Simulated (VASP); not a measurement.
A run of VASP 6.6.1 is set up as follows.

INCAR

```
  PREC = Accurate
  ENCUT = 520
  EDIFF = 1E-6
  ISMEAR = 0
  SIGMA = 0.01
  LREAL = False
  LASPH = True
  NELM = 100
  ALGO = Normal
  ISIF = 2
  LWAVE = False
  LCHARG = True
  GGA = PE
  LELF = True
  LVHAR = True
  NBANDS = 29
```

Contents of KPOINTS:

```
regular mesh
0
Gamma
  1 1 1
```

File POSCAR:

```
H2WO4
1.0
   11.5800000000      0.0000000000      0.0000000000
    0.0000000000     12.9100000000      0.0000000000
    0.0000000000      0.0000000000     11.1300000000
W O H
1 4 2
Direct
    0.4999050100      0.4998776100      0.5050215600
    0.5767538900      0.5822897000      0.5958805000
    0.4230561300      0.4174647600      0.5958805000
    0.6044179600      0.4230379600      0.4099020700
    0.3953929200      0.5767165000      0.4099020700
    0.6112098400      0.3485670000      0.4043126700
    0.3886010400      0.6511874500      0.4043126700
```

Potentials or basis: VASP PAW PBE potentials, release 64 (W_sv, O, H).

The run is started by

```console
$ cat potpaw_PBE.64/W_sv/POTCAR potpaw_PBE.64/O/POTCAR potpaw_PBE.64/H/POTCAR > POTCAR
$ mpirun -np 1 vasp_gam > vasp.out
```

**Question.** What does it give for the largest force?

**Answer.** 0.811 eV/Å.

**Question.** What does it give for the gap between the frontier levels?

**Answer.** 4.80 eV.

Forces on the atoms (eV/Å):
```
W    0.000  0.000 -0.612
O    0.454  0.485  0.466
O   -0.454 -0.485  0.466
O    0.210  0.128 -0.181
O   -0.210 -0.128 -0.181
H   -0.044 -0.168  0.021
H    0.044  0.168  0.021
```

Caveat: spin-orbit coupling is left out, which moves the levels of the heavy elements.

Timing: the PBE single point behind this (7 atoms in its input) took 4.2 min (wall time) on one MPI rank of AMD EPYC 7R13 (Zen 3). The host was shared, so the time is rough.
